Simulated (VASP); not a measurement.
# Ce2Ag3Ge4 (a cell with a defect) in VASP: single point with PBE

Aim: the single point of Ce2Ag3Ge4 (a cell with a defect) with PBE.

All numbers are computed with VASP 6.6.1; they aren't measurements. Logs are shortened: lines on timing, memory, paths and dates and some standing lists are left out, and cuts for length are marked.

**1. The cell of the first run**

The cell holds a defect, 9 atoms: a = 8.696 Å, b = 4.340 Å, c = 6.335 Å, α = 70.06°, β = 69.95°, γ = 90.05°.

**2. Single point, PBE, collinear spin, ferrimagnetic start**

File INCAR:

```
SYSTEM = Ce2Ag3Ge4
PREC = Accurate
ENCUT = 520
EDIFF = 1E-7
ISMEAR = -1
SIGMA = 0.1
LREAL = .False.
LASPH = .True.
NELM = 150
ALGO = Normal
ISIF = 2
LWAVE = .False.
LCHARG = .False.
ISPIN = 2
MAGMOM = 0 0 0 0 0.92 -0.98 0 0 0
LORBIT = 11
LMAXMIX = 6
GGA = PE
NBANDS = 70
```

File KPOINTS:

```
Automatic mesh
0
Gamma
  3 5 3
  0.5 0 0
```

File POSCAR:

```
Ce2Ag3Ge4
1.0
   -0.0036630000      8.6961720000      0.0006210000
    4.3402750000     -0.0018320000      0.0029410000
    2.1654670000      2.1727310000     -5.5426100000
Ge Ce Ag
4 2 3
Direct
    0.1947200000      0.3852070000      0.2313690000
    0.6905020000      0.3644830000      0.2497080000
    0.3122370000      0.6409600000      0.7598270000
    0.8087470000      0.6178180000      0.7710080000
    0.9967430000      0.0011340000      0.0090330000
    0.5034490000      0.9896660000      0.0014770000
    0.3692500000      0.2457990000      0.5051950000
    0.8696560000      0.2588470000      0.4914100000
    0.1218810000      0.7623890000      0.4854090000
```

Potentials or basis: VASP PAW PBE potentials, release 64 (Ge_d, Ce, Ag).

Run with:

```sh
$ cat potpaw_PBE.64/Ge_d/POTCAR potpaw_PBE.64/Ce/POTCAR potpaw_PBE.64/Ag/POTCAR > POTCAR
$ mpirun -np 1 vasp_std > vasp.out
```

OUTCAR:

```text
SYSTEM = Ce2Ag3Ge4
   PREC = Accurate
   ENCUT = 520
   EDIFF = 1E-7
   ISMEAR = -1
   LREAL = .False.
   LASPH = .True.
   NELM = 150
   ISIF = 2
   ISPIN = 2
   LORBIT = 11
   GGA = PE

 ion  position               nearest neighbor table
   1  0.195  0.385  0.231-   9 2.57   7 2.60   9 2.60   3 2.62   8 2.68
   2  0.691  0.364  0.250-   8 2.48   7 2.65   4 2.65
   3  0.312  0.641  0.760-   7 2.51   1 2.62   7 2.67   9 2.72
   4  0.809  0.618  0.771-   9 2.63   2 2.65   8 2.66   8 2.67
   5  0.997  0.001  0.009-   9 3.39
   6  0.503  0.990  0.001-
   7  0.369  0.246  0.505-   3 2.51   1 2.60   2 2.65   3 2.67   9 3.07   9 3.11
   8  0.870  0.259  0.491-   2 2.48   4 2.66   4 2.67   1 2.68   9 3.08   9 3.08
   9  0.122  0.762  0.485-   1 2.57   1 2.60   4 2.63   3 2.72   7 3.07   8 3.08   8 3.08   7 3.11
                             5 3.39

  LATTYP: Found a triclinic cell.
 ALAT       =     4.3402763831
 B/A-ratio  =     2.8297791648
 C/A-ratio  =     1.4610280739
 COS(alpha) =     0.0000541797
 COS(beta)  =     0.3436984033
 COS(gamma) =     0.7061718673

  Lattice vectors:

 A1 = (   4.3402750000,  -0.0018320000,   0.0029410000)
 A2 = (   8.6768870000,   8.6925080000,   0.0065030000)
 A3 = (   2.1748080000,  -2.1745630000,   5.5455510000)

Analysis of symmetry for initial positions (statically):
=====================================================================
 Subroutine PRICEL returns:
 Original cell was already a primitive cell.

 Routine SETGRP: Setting up the symmetry group for a
 triclinic supercell.

 Subroutine GETGRP returns: Found  1 space group operations
 (whereof  1 operations were pure point group operations)
 out of a pool of  2 trial point group operations.

The static configuration has the point symmetry C_1 .

Analysis of symmetry for dynamics (positions and initial velocities):
=====================================================================
 Subroutine PRICEL returns:
 Original cell was already a primitive cell.

 Routine SETGRP: Setting up the symmetry group for a
 triclinic supercell.

 Subroutine GETGRP returns: Found  1 space group operations
 (whereof  1 operations were pure point group operations)
 out of a pool of  2 trial point group operations.

The dynamic configuration has the point symmetry C_1 .

Analysis of structural, dynamic, and magnetic symmetry:
=====================================================================
 Subroutine PRICEL returns:
 Original cell was already a primitive cell.

 Routine SETGRP: Setting up the symmetry group for a
 triclinic supercell.

 Subroutine GETGRP returns: Found  1 space group operations
 (whereof  1 operations were pure point group operations)
 out of a pool of  2 trial point group operations.

The overall configuration has the point symmetry C_1 .

 Subroutine INISYM returns: Found  1 space group operations
 (whereof  1 operations are pure point group operations),
 and found     1 'primitive' translations

----------------------------------------------------------------------------------------

                                     Primitive cell

  volume of cell :     209.2603

  direct lattice vectors                    reciprocal lattice vectors
    -0.003663000  8.696172000  0.000621000     0.000017987  0.114989914  0.045083652
     4.340275000 -0.001832000  0.002941000     0.230339182  0.000090594  0.090027755
     2.165467000  2.172731000 -5.542610000     0.000122224  0.000012932 -0.180367594

  length of vectors
     8.696172794  4.340276383  6.334866450     0.123512009  0.247307792  0.180367636

  position of ions in fractional coordinates (direct lattice)
     0.194720000  0.385207000  0.231369000
     0.690502000  0.364483000  0.249708000
     0.312237000  0.640960000  0.759827000
     0.808747000  0.617818000  0.771008000
[... 73 lines left out ...]
   dimension x,y,z NGXF=   140 NGYF=   64 NGZF=   96
   ions per type =               4   2   3
   NGX,Y,Z   is equivalent  to a cutoff of  13.38, 12.26, 12.60 a.u.
   NGXF,Y,Z  is equivalent  to a cutoff of  26.76, 24.51, 25.19 a.u.
 SYSTEM =  Ce2Ag3Ge4
   PREC   = accura    normal or accurate (medium, high low for compatibility)
   ISTART =      0    job   : 0-new  1-cont  2-samecut
   ICHARG =      2    charge: 1-file 2-atom 10-const
   ISPIN  =      2    spin polarized calculation?
   LNONCOLLINEAR =      F non collinear calculations
   LSORBIT =      F    spin-orbit coupling
   LASPH  =      T    aspherical Exc in radial PAW
   ENCUT  =  520.0 eV  38.22 Ry    6.18 a.u.  16.17  8.07 11.78*2*pi/ulx,y,z
   NELM   =    150;   NELMIN=  2; NELMDL= -5     # of ELM steps
   EDIFF  = 0.1E-06   stopping-criterion for ELM
   LREAL  =      F    real-space projection
   EDIFFG = 0.1E-05   stopping-criterion for IOM
   NSW    =      0    number of steps for IOM
   IBRION =     -1    ionic relax: 0-MD 1-quasi-New 2-CG
   NFREE  =      0    steps in history (QN), initial steepest desc. (CG)
   ISIF   =      2    stress and relaxation
   ISYM   =      2    0-nonsym 1-usesym 2-fastsym
   POTIM  = 0.5000    time-step for ionic-motion
   TEBEG  =    0.0;   TEEND  =   0.0 temperature during run
   PSTRESS=    0.0 pullay stress
   NELECT =     113.0000    total number of electrons
   NUPDOWN=      -1.0000    fix difference up-down
   EMIN   =  10.00;   EMAX   =-10.00  energy-range for DOS
   EFERMI =   0.00;   METHOD = LEGACY
   ISMEAR =    -1;   SIGMA  =   0.10  broadening in eV -4-tet -1-fermi 0-gaus
   EFERMI_NEDOS =   21; number of points for ismear=-14 and -15
   IALGO  =     38    algorithm
   IMIX   =      4    mixing-type and parameters
     AMIX     =   0.40;   BMIX     =  1.00
     AMIX_MAG =   1.60;   BMIX_MAG =  1.00
  volume/ion in A,a.u.               =      23.25       156.91
  Fermi-wavevector in a.u.,A,eV,Ry     =   1.333129  2.519248 24.180708  1.777232
  Thomas-Fermi vector in A             =   2.462011
   LORBIT       =     11    0 simple, 1 ext, 2 COOP (PROOUT), +10 PAW based schemes
   GGA     = PE    functional components
   LHFCALC =     F    Hartree Fock is set to
   AEXX    =    0.0000 exact exchange contribution
   IVDW    =     0    specifies the selected vdW correction
   LEPSILON=     F    determine dielectric tensor
   LRPA    =     F    only Hartree local field effects (RPA)
 spin polarized calculation
  energy-cutoff  :      520.00
  volume of cell :      209.26
 maximum number of plane-waves:      5655
 NGX is ok and might be reduce to    70
   NGX = 33   NGY = 17   NGZ = 23

 number of electron     113.0000016 magnetization       0.1277182

 number of electron     113.0000015 magnetization      -0.0759559

 Free energy of the ion-electron system (eV)
  ---------------------------------------------------
  ext. energy  EPLUGINS =         0.00000000
  ---------------------------------------------------
  free energy    TOTEN  =       -41.14315148 eV

  energy without entropy =      -40.71319383  energy(sigma->0) =      -40.92817266

 E-fermi :   6.3840     XC(G=0): -10.6337

 val. band max:        6.3829809917   @ k =  -0.1667   0.0000   0.3333
 cond. band min:       6.3857207362   @ k =   0.1667   0.0000  -0.0000
 fundamental gap:      0.0027397445
 Fermi energy:         6.3839926323

 spin component 1

 k-point     1 :       0.1667    0.0000   -0.0000
  band No.  band energies     occupation
      1     -28.5014      1.00000
      2     -28.1228      1.00000
      3     -17.9882      1.00000
      4     -17.9556      1.00000
      5     -17.9515      1.00000
      6     -17.9097      1.00000
[... 1622 lines left out ...]
     67       7.2368      0.00020
     68       7.2435      0.00018
 Fermi energy:         6.3839926323

 spin component 2

 k-point     1 :       0.1667    0.0000   -0.0000
  band No.  band energies     occupation
      1     -28.5446      1.00000
      2     -28.1027      1.00000
      3     -17.9886      1.00000
      4     -17.9561      1.00000
      5     -17.9521      1.00000
      6     -17.9099      1.00000
[... 1622 lines left out ...]
     67       7.2042      0.00027
     68       7.2421      0.00019
 [bands above 68 left out]

------------------------ aborting loop because EDIFF is reached ----------------------------------------

  FORCE on cell =-STRESS in cart. coord.  units (eV):
  Direction    XX          YY          ZZ          XY          YZ          ZX
  --------------------------------------------------------------------------------------
  -------------------------------------------------------------------------------------
  Total       -2.5793548     -2.8082175     -4.9444367      0.1378174     -0.8953220      0.3116432
  in kB      -19.7485351    -21.5007960    -37.8565143      1.0551833     -6.8549305      2.3860604
  external PRESSURE =     -26.3686151 kB  Pullay stress =       0.0000000 kB

 VOLUME and BASIS-vectors are now :
 -----------------------------------------------------------------------------
  energy-cutoff  :      520.00
  volume of cell :      209.26
      direct lattice vectors                 reciprocal lattice vectors
    -0.003663000  8.696172000  0.000621000     0.000017987  0.114989914  0.045083652
     4.340275000 -0.001832000  0.002941000     0.230339182  0.000090594  0.090027755
     2.165467000  2.172731000 -5.542610000     0.000122224  0.000012932 -0.180367594

 POSITION                                       TOTAL-FORCE (eV/Angst)
 -----------------------------------------------------------------------------------
      2.17221      2.19532     -1.28113         0.114002     -0.255041      1.169845
      2.12016      6.54660     -1.38253         0.028222     -0.493764      1.039301
      4.42618      4.36499     -4.20935        -0.648053      0.336880     -0.912943
      4.34813      8.70706     -4.27108        -0.038062     -0.452465     -0.872119
      0.02083      8.68747     -0.04944        -0.000544     -0.164081      0.136057
      4.29678      4.37948     -0.00496         0.148408      0.093178      0.166755
      2.15947      4.30826     -2.79915         0.511436      0.394483      0.126218
      2.18441      8.62991     -2.72239         0.019639      0.356251     -0.469836
      4.35967      2.11316     -2.68811        -0.135049      0.184557     -0.383278
 -----------------------------------------------------------------------------------
    total drift:                               -0.000497      0.000163     -0.000290

  FREE ENERGIE OF THE ION-ELECTRON SYSTEM (eV)
  ---------------------------------------------------
  free  energy   TOTEN  =       -41.1431514786 eV

  energy  without entropy=      -40.7131938330  energy(sigma->0) =      -40.92817266

 total charge

# of ion       s       p       d       f       tot
--------------------------------------------------
    1        1.131   1.189  10.023   0.000  12.344
    2        1.161   1.106  10.001   0.000  12.269
    3        1.152   1.132  10.008   0.000  12.292
    4        1.148   1.132  10.004   0.000  12.283
    5        2.028   5.707   0.702   1.067   9.504
    6        2.030   5.706   0.674   1.083   9.493
    7        0.461   0.397   9.093   0.000   9.950
    8        0.467   0.388   9.093   0.000   9.949
    9        0.449   0.398   9.102   0.000   9.950
--------------------------------------------------
tot         10.027  17.156  68.700   2.149  98.033

 magnetization (x)

# of ion       s       p       d       f       tot
--------------------------------------------------
    1        0.000  -0.002  -0.000   0.000  -0.002
    2        0.000  -0.003  -0.000   0.000  -0.003
    3        0.001  -0.000  -0.000   0.000   0.001
    4        0.001  -0.000  -0.000   0.000  -0.000
    5       -0.002  -0.003   0.032   0.794   0.820
    6        0.002   0.003  -0.037  -0.837  -0.869
    7        0.000   0.000  -0.002   0.000  -0.001
    8       -0.000  -0.001   0.000   0.000  -0.001
    9        0.001  -0.001   0.001   0.000   0.001
--------------------------------------------------
tot          0.003  -0.008  -0.007  -0.044  -0.056
```

It took 17 min on 1 thread of Intel Xeon 6975P-C (Granite Rapids), shared host; peak memory 0.74 GiB.

Results:

```yaml
Free_energy: -41.1432 eV
Pressure: -2.6 GPa
Largest_force: 1.203 eV/Å
Net_moment: -0.08 μB per cell
Site_moments: Ge -0.00, +0.00 (each value once); Ce +0.82, -0.87; Ag -0.00, +0.00 (each value once) μB
Valence_electrons_inside_the_program's_atomic_spheres: Ge 12.34, 12.27, 12.29, 12.28; Ce 9.50, 9.49; Ag 9.95
```

Forces in eV/Å, atoms in the order of the input:
```
Ge   0.114 -0.255  1.170
Ge   0.028 -0.494  1.039
Ge  -0.648  0.337 -0.913
Ge  -0.038 -0.452 -0.872
Ce  -0.001 -0.164  0.136
Ce   0.148  0.093  0.167
Ag   0.511  0.394  0.126
Ag   0.020  0.356 -0.470
Ag  -0.135  0.185 -0.383
```

Stress tensor (GPa, compression positive):
```
-1.97  0.11  0.24
 0.11 -2.15 -0.69
 0.24 -0.69 -3.79
```

Caveat: the k points lie up to 0.37 Å⁻¹ apart; the magnetic or orbital state may not be the lowest; spin-orbit coupling is left out, which moves the levels of the heavy elements; semilocal functionals describe open f shells poorly, which spoils levels, moments and volumes. The state reached can hang on the start; a lower one may exist.
